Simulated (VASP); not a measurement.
Crystal: Li.

```
Li
1.0
     3.35382    0.00000    0.00000
    -1.67691    2.90449    0.00000
     0.00000    0.00000   10.91061
Li
4
Direct
  0.00000 0.00000 0.00000
  0.33333 0.66667 0.75000
  0.00000 0.00000 0.50000
  0.66667 0.33333 0.25000
```

This isn't the form of Li at room conditions, which is bcc.

```yaml
Program: VASP 6.6.1
Task: relaxation of cell and atoms
Functional: PBE
Dispersion: D3(BJ)
Potentials_or_basis: VASP PAW PBE potentials, release 64 (Li_sv)
Cutoff: 750 eV
k_mesh: 12 × 12 × 4
Occupations: gaussian, width 0.1 eV
Spin: no spin polarisation
```

At the start: pressure -3.2 GPa; volume 26.57 Å³/atom.

**Question.** Where does the relaxation end?

**Answer.** Over 10 steps the energy falls by 108.4 meV/atom and the volume is 18.32 Å³/atom (-31.0 %); space group P6_3/mmc (No. 194, to 0.1 Å) before and after.

Step by step:
```tsv
step	energy change (eV)	largest force (eV/Å)	pressure (GPa)	volume (Å³)
1	0.0000	0.0000	-3.24	106.28
2	-0.1548	0.0000	-2.90	98.23
3	-0.3735	0.0000	-1.68	83.40
4	-0.2403	0.0000	5.01	58.37
5	-0.4316	0.0000	-0.34	74.65
6	-0.4335	0.0000	0.01	72.91
7	-0.4333	0.0000	-0.12	73.50
8	-0.4334	0.0000	-0.12	73.49
9	-0.4335	0.0000	-0.11	73.47
10	-0.4336	0.0000	-0.08	73.28
```

Final structure:
```xyz
4
Lattice="2.9710 0.0000 0.0000 -1.4855 2.5729 0.0000 0.0000 0.0000 9.5870" Properties=species:S:1:pos:R:3 pbc="T T T"
Li    0.0000    0.0000    0.0000
Li    0.0000    1.7153    7.1903
Li    0.0000    0.0000    4.7935
Li    1.4855    0.8576    2.3968
```

Caveat: the volume moved by over 15 % at a fixed basis, so the end points are rough.

The PBE+D3(BJ) cell relaxation behind this (4 atoms in its input) needed 12 min on one MPI rank of Intel Xeon 8259CL. The command was `mpirun -np 1 vasp_std > vasp.out`. The host was shared, so the time is rough.
